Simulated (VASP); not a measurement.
Set up this calculation in VASP 6.6.1, as the native input.

- Task: single point
- Functional: LDA
- Potentials or basis: VASP PAW LDA potentials, release 64 (Sr_sv, Ir, O)
- Cutoff: 600 eV
- k mesh: 6 × 6 × 6
- Occupations: fermi-dirac, width 0.05 eV
- Spin: no spin polarisation
- Dipole correction: no
- Further INCAR settings: ALGO = Normal; EDIFF = 1e-06; NBANDS = 26

The structure of SrIrO3 lies in POSCAR:

```
SrIrO3
1.0
    3.9980480000      0.0000000000      0.0000000000
    0.0000000000      3.9980480000      0.0000000000
    0.0000000000      0.0000000000      3.9980480000
Sr Ir O
1 1 3
Direct
    0.0000000000      0.0000000000      0.0000000000
    0.5000000000      0.5000000000      0.5000000000
    0.5000000000      0.5000000000      0.0000000000
    0.5000000000      0.0000000000      0.5000000000
    0.0000000000      0.4499755881      0.5000000000
```

The input as run:

INCAR

```
SYSTEM = SrIrO3
ALGO     = Normal         ! electronic algorithm
EDIFF    = 1E-6           ! SCF threshold, eV
ENCUT    = 600            ! plane-wave cutoff, eV
GGA      = CA             ! functional
GGA_COMPAT= .FALSE.      
ISIF     = 2              ! what is computed and relaxed
ISMEAR   = -1             ! smearing method
LASPH    = .TRUE.         ! aspherical terms in the spheres
LCHARG   = .TRUE.         ! write CHGCAR
LELF     = .TRUE.         ! ELF
LREAL    = .FALSE.        ! projectors in reciprocal space
LVHAR    = .TRUE.       
LWAVE    = .FALSE.        ! write WAVECAR
NBANDS   = 26             ! bands
NELM     = 120            ! most SCF steps
PREC     = Accurate       ! precision mode
SIGMA    = 0.05           ! smearing width, eV
```

KPOINTS

```
k-points
0
G
  6 6 6
  0 0 0
```

Potentials or basis: VASP PAW LDA potentials, release 64 (Sr_sv, Ir, O).

Run with:

```console
$ cat potpaw_LDA.64/Sr_sv/POTCAR potpaw_LDA.64/Ir/POTCAR potpaw_LDA.64/O/POTCAR > POTCAR
$ mpirun -np 1 vasp_std > vasp.out
```

It gave:

```yaml
Pressure: -10.7 GPa
Largest_force: 0.262 eV/Å
Band_gap_on_the_k_mesh: zero (an odd number of electrons rules out a gap without spin polarisation)
```

Caveat: the cell stands under tension; spin-orbit coupling is left out, which moves the levels of the heavy elements; an odd number of electrons without spin polarisation forces a metal; a magnetic or distorted state may lie lower.

It took 57 s on 1 thread of Intel(R) Xeon(R) Platinum 8488C (Sapphire Rapids) (shared host), peak memory 0.26 GiB.
